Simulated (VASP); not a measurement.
# HoF2 (P4/mmm) in VASP: a series of runs

The runs below take HoF2 through single point, relaxation of cell and atoms, with PBE.

Program: VASP 6.6.1. These are calculated values, not measurements. Logs are shortened: lines on timing, memory, paths and dates and some standing lists are left out, and cuts for length are marked.

## (1) The cell of the first run

The structure is tetragonal, space group P4/mmm (No. 123). The conventional cell has a = 3.677 Å, b = 3.677 Å, c = 3.068 Å, α = 90.00°, β = 90.00°, γ = 90.00°. Within 3.2 Å of Ho (site symmetry 4/mmm) lie 8 F at 2.39 Å and 2 Ho at 3.07 Å. Within 3.2 Å of F (site symmetry mmm) lie 4 Ho at 2.39 Å and 6 F at 2.60 to 3.07 Å.

The cell was generated, and may not be a known phase.

## (2) Single point, PBE

Contents of INCAR:

```
SYSTEM = HoF2
PREC = Accurate ; ENCUT = 600
EDIFF = 1E-6 ; ISMEAR = 0
SIGMA = 0.1 ; LREAL = .False.
LASPH = .True. ; NELM = 200
ALGO = Normal ; ISIF = 2
LWAVE = .False. ; LCHARG = .False.
GGA = PE ; NBANDS = 18
GGA_COMPAT = .False. ; LMAXMIX = 6
```

Contents of KPOINTS:

```
Automatic mesh
0
Gamma
  6 6 6
  0 0 0
```

Contents of POSCAR:

```
HoF2
1.0
    3.6773172771      0.0000000000      0.0000000000
    0.0000000000      3.6773172771      0.0000000000
    0.0000000000      0.0000000000      3.0678969618
Ho F
1 2
Direct
    0.0000000000      0.0000000000      0.5000000000
    0.0000000000      0.5000000000      0.0000000000
    0.5000000000      0.0000000000      0.0000000000
```

Potentials or basis: VASP PAW PBE potentials, release 64 (Ho_3, F), 4f in core.

On the command line:

```
$ cat potpaw_PBE.64/Ho_3/POTCAR potpaw_PBE.64/F/POTCAR > POTCAR
$ mpirun -np 1 vasp_std > vasp.out
```

OUTCAR:

```text
SYSTEM = HoF2
   PREC = Accurate
   ENCUT = 600
   EDIFF = 1E-6
   ISMEAR = 0
   LREAL = .False.
   LASPH = .True.
   NELM = 200
   ISIF = 2
   GGA = PE

 ion  position               nearest neighbor table
   1  0.000  0.000  0.500-   2 2.39   3 2.39   2 2.39   3 2.39   2 2.39   2 2.39   3 2.39   3 2.39

   2  0.000  0.500  0.000-   1 2.39   1 2.39   1 2.39   1 2.39
   3  0.500  0.000  0.000-   1 2.39   1 2.39   1 2.39   1 2.39

  LATTYP: Found a simple tetragonal cell.
 ALAT       =     3.6773172771
 C/A-ratio  =     0.8342758404

  Lattice vectors:

 A1 = (   3.6773172771,   0.0000000000,   0.0000000000)
 A2 = (   0.0000000000,   3.6773172771,   0.0000000000)
 A3 = (   0.0000000000,   0.0000000000,   3.0678969618)

Analysis of symmetry for initial positions (statically):
=====================================================================
 Subroutine PRICEL returns:
 Original cell was already a primitive cell.

 Routine SETGRP: Setting up the symmetry group for a
 simple tetragonal supercell.

 Subroutine GETGRP returns: Found 16 space group operations
 (whereof 16 operations were pure point group operations)
 out of a pool of 16 trial point group operations.

The static configuration has the point symmetry D_4h.

Analysis of symmetry for dynamics (positions and initial velocities):
=====================================================================
 Subroutine PRICEL returns:
 Original cell was already a primitive cell.

 Routine SETGRP: Setting up the symmetry group for a
 simple tetragonal supercell.

 Subroutine GETGRP returns: Found 16 space group operations
 (whereof 16 operations were pure point group operations)
 out of a pool of 16 trial point group operations.

The dynamic configuration has the point symmetry D_4h.

 Subroutine INISYM returns: Found 16 space group operations
 (whereof 16 operations are pure point group operations),
 and found     1 'primitive' translations

----------------------------------------------------------------------------------------

                                     Primitive cell

  volume of cell :      41.4861

  direct lattice vectors                    reciprocal lattice vectors
     3.677317277  0.000000000  0.000000000     0.271937373  0.000000000  0.000000000
     0.000000000  3.677317277  0.000000000     0.000000000  0.271937373  0.000000000
     0.000000000  0.000000000  3.067896962     0.000000000  0.000000000  0.325956188

  length of vectors
     3.677317277  3.677317277  3.067896962     0.271937373  0.271937373  0.325956188

  position of ions in fractional coordinates (direct lattice)
     0.000000000  0.000000000  0.500000000
     0.000000000  0.500000000  0.000000000
     0.500000000  0.000000000  0.000000000

  ion indices of the primitive-cell ions
   primitive index   ion index
                 1           1
                 2           2
                 3           3

----------------------------------------------------------------------------------------

 KPOINTS: Automatic mesh

Automatic generation of k-mesh.
 Grid dimensions read from file:
 generate k-points for:    6    6    6

 Generating k-lattice:

  Cartesian coordinates                     Fractional coordinates (reciprocal lattice)
     0.045322895  0.000000000  0.000000000     0.166666667  0.000000000  0.000000000
     0.000000000  0.045322895  0.000000000     0.000000000  0.166666667  0.000000000
     0.000000000  0.000000000  0.054326031     0.000000000  0.000000000  0.166666667

  Length of vectors
     0.045322895  0.045322895  0.054326031

  Shift w.r.t. Gamma in fractional coordinates (k-lattice)
     0.000000000  0.000000000  0.000000000

 Subroutine IBZKPT returns following result:
 ===========================================

 Found     40 irreducible k-points:

 Following reciprocal coordinates:
            Coordinates               Weight
  0.000000  0.000000  0.000000      1.000000
  0.166667  0.000000  0.000000      4.000000
  0.333333  0.000000  0.000000      4.000000
  0.500000  0.000000  0.000000      2.000000
  0.166667  0.166667  0.000000      4.000000
  0.333333  0.166667  0.000000      8.000000
[... 16 lines left out ...]
  0.333333  0.000000  0.333333      8.000000
  0.500000  0.000000  0.333333      4.000000
 [... further k-points ...]
   k-points           NKPTS =     40   k-points in BZ     NKDIM =     40   number of bands    NBANDS=     18
   number of dos      NEDOS =    301   number of ions     NIONS =      3
   total plane-waves  NPLWV =  25200
   dimension x,y,z NGX =    30 NGY =   30 NGZ =   28
   dimension x,y,z NGXF=    60 NGYF=   60 NGZF=   56
   ions per type =               1   2
   NGX,Y,Z   is equivalent  to a cutoff of  13.56, 13.56, 15.17 a.u.
   NGXF,Y,Z  is equivalent  to a cutoff of  27.13, 27.13, 30.35 a.u.
 SYSTEM =  HoF2
   PREC   = accura    normal or accurate (medium, high low for compatibility)
   ISTART =      0    job   : 0-new  1-cont  2-samecut
   ICHARG =      2    charge: 1-file 2-atom 10-const
   ISPIN  =      1    spin polarized calculation?
   LNONCOLLINEAR =      F non collinear calculations
   LSORBIT =      F    spin-orbit coupling
   LASPH  =      T    aspherical Exc in radial PAW
   ENCUT  =  600.0 eV  44.10 Ry    6.64 a.u.   7.34  7.34  6.13*2*pi/ulx,y,z
   NELM   =    200;   NELMIN=  2; NELMDL= -5     # of ELM steps
   EDIFF  = 0.1E-05   stopping-criterion for ELM
   LREAL  =      F    real-space projection
   EDIFFG = 0.1E-04   stopping-criterion for IOM
   NSW    =      0    number of steps for IOM
   IBRION =     -1    ionic relax: 0-MD 1-quasi-New 2-CG
   NFREE  =      0    steps in history (QN), initial steepest desc. (CG)
   ISIF   =      2    stress and relaxation
   ISYM   =      2    0-nonsym 1-usesym 2-fastsym
   POTIM  = 0.5000    time-step for ionic-motion
   TEBEG  =    0.0;   TEEND  =   0.0 temperature during run
   PSTRESS=    0.0 pullay stress
   NELECT =      23.0000    total number of electrons
   NUPDOWN=      -1.0000    fix difference up-down
   EMIN   =  10.00;   EMAX   =-10.00  energy-range for DOS
   EFERMI =   0.00;   METHOD = LEGACY
   ISMEAR =     0;   SIGMA  =   0.10  broadening in eV -4-tet -1-fermi 0-gaus
   EFERMI_NEDOS =   21; number of points for ismear=-14 and -15
   IALGO  =     38    algorithm
   IMIX   =      4    mixing-type and parameters
     AMIX     =   0.40;   BMIX     =  1.00
     AMIX_MAG =   1.60;   BMIX_MAG =  1.00
  volume/ion in A,a.u.               =      13.83        93.32
  Fermi-wavevector in a.u.,A,eV,Ry     =   1.344879  2.541452 24.608840  1.808699
  Thomas-Fermi vector in A             =   2.472837
   LORBIT       =      0    0 simple, 1 ext, 2 COOP (PROOUT), +10 PAW based schemes
   GGA     = PE    functional components
   LHFCALC =     F    Hartree Fock is set to
   AEXX    =    0.0000 exact exchange contribution
   IVDW    =     0    specifies the selected vdW correction
   LEPSILON=     F    determine dielectric tensor
   LRPA    =     F    only Hartree local field effects (RPA)
 non-spin polarized calculation
 Gauss-broadening in eV      SIGMA  =   0.10
  energy-cutoff  :      600.00
  volume of cell :       41.49
 maximum number of plane-waves:      1413
 NGX is ok and might be reduce to    30

 number of electron      22.9999985 magnetization

 Free energy of the ion-electron system (eV)
  ---------------------------------------------------
  ext. energy  EPLUGINS =         0.00000000
  ---------------------------------------------------
  free energy    TOTEN  =       -17.68791899 eV

  energy without entropy =      -17.68640362  energy(sigma->0) =      -17.68716130

 E-fermi :   5.9919     XC(G=0): -10.5634

 val. band max:        5.9602062184   @ k =   0.5000   0.0000   0.1667
 cond. band min:       6.0594060789   @ k =   0.5000   0.5000   0.1667
 fundamental gap:      0.0991998605
 Fermi energy:         5.9919469686

 k-point     1 :       0.0000    0.0000    0.0000
  band No.  band energies     occupation
      1     -21.6600      2.00000
      2     -20.8916      2.00000
      3     -20.1948      2.00000
      4     -20.1948      2.00000
      5     -19.5860      2.00000
      6      -3.1813      2.00000
[... 10 lines left out ...]
     17       9.3924      0.00000
     18      14.9962      0.00000

 k-point     2 :       0.1667    0.0000    0.0000
  band No.  band energies     occupation
      1     -21.8471      2.00000
      2     -21.1507      2.00000
      3     -20.1884      2.00000
      4     -19.7074      2.00000
      5     -19.5753      2.00000
      6      -3.3296      2.00000
[... 10 lines left out ...]
     17       9.8056      0.00000
     18      13.8869      0.00000

 k-point     3 :       0.3333    0.0000    0.0000
  band No.  band energies     occupation
      1     -22.2318      2.00000
      2     -21.2578      2.00000
      3     -20.1755      2.00000
      4     -19.5538      2.00000
      5     -19.1314      2.00000
      6      -3.6506      2.00000
[... 10 lines left out ...]
     17      10.6480      0.00000
     18      12.5425      0.00000

 k-point     4 :       0.5000    0.0000    0.0000
  band No.  band energies     occupation
      1     -22.4006      2.00000
      2     -21.2723      2.00000
      3     -20.1691      2.00000
      4     -19.5430      2.00000
      5     -18.9048      2.00000
      6      -3.8222      2.00000
[... 375 lines left out ...]
      4     -19.9958      2.00000
      5     -19.1119      2.00000
      6      -4.0925      2.00000
[... 10 lines left out ...]
     17      10.5765      0.00000
     18      14.2785      0.00000

 k-point    23 :       0.3333    0.0000    0.3333
  band No.  band energies     occupation
      1     -22.2780      2.00000
      2     -21.3648      2.00000
      3     -20.0259      2.00000
      4     -19.8758      2.00000
      5     -19.2970      2.00000
      6      -3.7843      2.00000
[... 10 lines left out ...]
     17      10.3263      0.00000
     18      12.6850      0.00000

 k-point    24 :       0.5000    0.0000    0.3333
  band No.  band energies     occupation
      1     -22.0171      2.00000
      2     -21.6816      2.00000
      3     -20.0209      2.00000
      4     -19.7628      2.00000
      5     -19.4534      2.00000
      6      -3.6905      2.00000
[... 10 lines left out ...]
     17      10.1465      0.00000
     18      12.0095      0.00000

 [... further k-points ...]

------------------------ aborting loop because EDIFF is reached ----------------------------------------

  FORCE on cell =-STRESS in cart. coord.  units (eV):
  Direction    XX          YY          ZZ          XY          YZ          ZX
  --------------------------------------------------------------------------------------
  -------------------------------------------------------------------------------------
  Total        0.0302829      0.0302829      0.1648378      0.0000000      0.0000000      0.0000000
  in kB        1.1695148      1.1695148      6.3659660      0.0000000      0.0000000      0.0000000
  external PRESSURE =       2.9016652 kB  Pullay stress =       0.0000000 kB

 VOLUME and BASIS-vectors are now :
 -----------------------------------------------------------------------------
  energy-cutoff  :      600.00
  volume of cell :       41.49
      direct lattice vectors                 reciprocal lattice vectors
     3.677317277  0.000000000  0.000000000     0.271937373  0.000000000  0.000000000
     0.000000000  3.677317277  0.000000000     0.000000000  0.271937373  0.000000000
     0.000000000  0.000000000  3.067896962     0.000000000  0.000000000  0.325956188

 POSITION                                       TOTAL-FORCE (eV/Angst)
 -----------------------------------------------------------------------------------
      0.00000      0.00000      1.53395         0.000000      0.000000      0.000000
      0.00000      1.83866      0.00000         0.000000      0.000000      0.000000
      1.83866      0.00000      0.00000         0.000000      0.000000      0.000000
 -----------------------------------------------------------------------------------
    total drift:                                0.000000      0.000000      0.000000

  FREE ENERGIE OF THE ION-ELECTRON SYSTEM (eV)
  ---------------------------------------------------
  free  energy   TOTEN  =       -17.6879189872 eV

  energy  without entropy=      -17.6864036154  energy(sigma->0) =      -17.68716130
```

Run time: 16 s. Hardware: 1 thread of Intel Xeon 6975P-C (Granite Rapids), shared host; peak memory 0.18 GiB.

What came out:

* Free energy: -17.6879 eV
* Pressure: 0.3 GPa
* Band gap on the k mesh: zero (an odd number of electrons rules out a gap without spin polarisation)

Stress tensor (GPa, compression positive):
```
0.12 0.00 0.00
0.00 0.12 0.00
0.00 0.00 0.64
```

Caveat: spin-orbit coupling is left out, which moves the levels of the heavy elements; the 4f electrons are frozen in the core, so they carry no moment and show no levels; an odd number of electrons without spin polarisation forces a metal; a magnetic or distorted state may lie lower; the run has no spin polarisation. Spin polarisation is off, so any magnetic state and its effect on volume and gap are missing.

## (3) Single point, PBE

Contents of INCAR:

```
ALGO = Normal
EDIFF = 1E-6
ENCUT = 600
GGA = PE
GGA_COMPAT = False
ISIF = 2
ISMEAR = 0
LASPH = True
LCHARG = False
LMAXMIX = 6
LREAL = False
LWAVE = False
NBANDS = 32
NELM = 200
PREC = Accurate
SIGMA = 0.1
```

Contents of KPOINTS:

```
k-points
0
Gamma
  4 4 4
```

Contents of POSCAR:

```
HoF2
1.0
   -2.5848533252      2.5848533252      3.0800436646
    2.5848533252     -2.5848533252      3.0800436646
    2.5848533252      2.5848533252     -3.0800436646
Ho F
2 4
Direct
    0.2500000000      0.2500000000      0.0000000000
    0.7500000000      0.7500000000      0.0000000000
    0.7500053828      0.7499946172      0.5000000000
    0.2499946172      0.2500053828      0.5000000000
    0.2500053828      0.7500053828      1.0000107655
    0.7499946172      0.2499946172     -0.0000107655
```

Potentials or basis: VASP PAW PBE potentials, release 64 (Ho_3, F), 4f in core.

On the command line:

```
$ cat potpaw_PBE.64/Ho_3/POTCAR potpaw_PBE.64/F/POTCAR > POTCAR
$ mpirun -np 1 vasp_std > vasp.out
```

OUTCAR:

```text
EDIFF = 1E-6
   ENCUT = 600
   GGA = PE
   ISIF = 2
   ISMEAR = 0
   LASPH = True
   LREAL = False
   NELM = 200
   PREC = Accurate

 ion  position               nearest neighbor table
   1  0.250  0.250  0.000-   5 2.39   6 2.39   3 2.39   4 2.39   4 2.39   3 2.39   5 2.39   6 2.39
                             2 3.08   2 3.08   2 3.66   2 3.66   2 3.66   2 3.66
   2  0.750  0.750  0.000-   5 2.39   6 2.39   4 2.39   3 2.39   3 2.39   4 2.39   6 2.39   5 2.39
[... 656 lines left out ...]
  -------------------------------------------------------------------------------------
  Total        0.1932921      0.1932921      0.4706907      0.0000000     -0.0000000      0.0000000
  in kB        3.7621486      3.7621486      9.1613097      0.0000000     -0.0000000      0.0000000
  external PRESSURE =       5.5618689 kB  Pullay stress =       0.0000000 kB

 VOLUME and BASIS-vectors are now :
 -----------------------------------------------------------------------------
  energy-cutoff  :      600.00
  volume of cell :       82.32
      direct lattice vectors                 reciprocal lattice vectors
    -2.584853325  2.584853325  3.080043665     0.000000000  0.193434573  0.162335361
     2.584853325 -2.584853325  3.080043665     0.193434573  0.000000000  0.162335361
     2.584853325  2.584853325 -3.080043665     0.193434573  0.193434573  0.000000000

 POSITION                                       TOTAL-FORCE (eV/Angst)
 -----------------------------------------------------------------------------------
      0.00000      0.00000      1.54002         0.000000      0.000000     -0.000000
      0.00000      0.00000      4.62007         0.000000      0.000000     -0.000000
      1.29240      1.29245      3.08004         0.000020     -0.000020      0.000000
      1.29245      1.29240      0.00000        -0.000020      0.000020      0.000000
      1.29245     -1.29240      3.08004        -0.000020     -0.000020     -0.000000
      1.29240      3.87725     -0.00000         0.000020      0.000020      0.000000
 -----------------------------------------------------------------------------------
    total drift:                                0.000000      0.000000     -0.000000

  FREE ENERGIE OF THE ION-ELECTRON SYSTEM (eV)
  ---------------------------------------------------
  free  energy   TOTEN  =       -35.3765848358 eV

  energy  without entropy=      -35.3725184012  energy(sigma->0) =      -35.37455162
```

stdout:

```text
POSCAR found type information on POSCAR HoF
 POSCAR found :  2 types and       6 ions
 scaLAPACK will be used
 LDA part: xc-table for (Slater+PW92), standard interpolation
 POSCAR, INCAR and KPOINTS ok, starting setup
 FFT: planning ... GRIDC
 FFT: planning ... GRID_SOFT
 FFT: planning ... GRID
 WAVECAR not read
 entering main loop
```

Wall time 26 s (1 thread of Intel Xeon 6975P-C (Granite Rapids), shared host); peak memory 0.25 GiB.

Results:

- Free energy: -35.3766 eV
- Pressure: 0.6 GPa
- Band gap on the k mesh: zero (bands 23 and 24 overlap by 2.30 eV)

Stress tensor (GPa, compression positive):
```
0.38 0.00 0.00
0.00 0.38 0.00
0.00 0.00 0.92
```

Caveat: the k points lie up to 0.40 Å⁻¹ apart, too coarse for converged energies and pressures of a metal; spin-orbit coupling is left out, which moves the levels of the heavy elements; the 4f electrons are frozen in the core, so they carry no moment and show no levels; the run has no spin polarisation. Spin polarisation is off, so any magnetic state and its effect on volume and gap are missing.

(Part 1 of 2 ends here.)

The gap in the log of VASP goes by the Fermi energy; the results here count the filled bands.